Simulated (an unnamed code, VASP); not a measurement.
# One calculation of Ge, two programs

```
Ge
1.0
     0.00000    2.75805    2.89949
     2.75805    0.00000    2.89949
     2.75805    2.75805    0.00000
Ge
2
Direct
  0.50000 0.50000 0.50000
  0.75000 0.75000 0.75000
```

Change from the starting cell: strain -0.025 along x and y, +0.025 along z, atoms carried along.

Alike in both runs: task single point; functional r2SCAN; k mesh 10 × 10 × 10; occupations gaussian, width 0.05 eV; no spin polarisation.

```csv
,VASP,unnamed code
version,VASP 6.6.1,unnamed code
potentials or method,"VASP PAW PBE potentials, release 64 (Ge_d)","scalar-relativistic, plane waves, PAW"
plane-wave cutoff (eV),520,500
valence electrons in the cell,28,28
```

```csv
,VASP,unnamed code,unnamed code less VASP
gap on the k mesh at the Fermi level (eV),0.33,0.35,+0.023
least direct gap on the mesh (eV),0.48,0.52,+0.042
pressure (GPa),2.8,2.7,-0.07
"traceless stress, the component that is largest in VASP (GPa)",-3.05,-3.08,-0.023
```

VASP's potentials were made for PBE, not for r2SCAN.

Run times:

|  | VASP | unnamed code |
| --- | --- | --- |
| wall time | not given | 4.4 s |
| run on | 1 core | 1 thread |
| processor | Intel Xeon Platinum 8259CL (Skylake/Cascade Lake) | Intel Xeon 6975P-C (Granite Rapids) |
| launch command | `mpirun -np 1 vasp_std > vasp.out` | `dft run input.yaml --threads 1 --pin off --max-ram 2560MiB --backend cpu --events-out ev --progress --plain --runs-dir out` |

Each run was timed once on a shared host, so it is rough. A run may also have computed things that aren't shown. The unnamed code was a development build.
